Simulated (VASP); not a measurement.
Input of a VASP 6.6.1 run:

File INCAR:

```
SYSTEM = Mg
PREC = Accurate
ENCUT = 520
EDIFF = 1E-8
ISMEAR = -1
SIGMA = 0.08
LREAL = .False.
LASPH = .True.
NELM = 120
ALGO = Normal
ISIF = 2
LWAVE = .False.
LCHARG = .False.
GGA = PE
LEFG = .True.
NBANDS = 7
GGA_COMPAT = .False.
```

KPOINTS

```
regular mesh
0
Gamma
  13 13 13
  0 0 0
```

Contents of POSCAR:

```
Mg
1.0
    0.0000000000      2.3055459517      2.3055459517
    2.3055459517      0.0000000000      2.3055459517
    2.3055459517      2.3055459517      0.0000000000
Mg
1
Direct
    0.0000000000      0.0000000000      0.0000000000
```

Potentials or basis: VASP PAW PBE potentials, release 64 (Mg).

Run with:

```console
$ cat potpaw_PBE.64/Mg/POTCAR > POTCAR
$ mpirun -np 1 vasp_std > vasp.out
```

(1) What does it give for the band gap on the k mesh?

(2) Predict the pressure.

Answers

(1) zero (bands 1 and 2 overlap by 1.82 eV).

(2) -1.9 GPa.

Run time: the VASP run behind this took 15 s of wall time on one MPI rank of Intel Xeon Platinum 8259CL (Skylake/Cascade Lake). The host was shared with other jobs, which can slow a run.
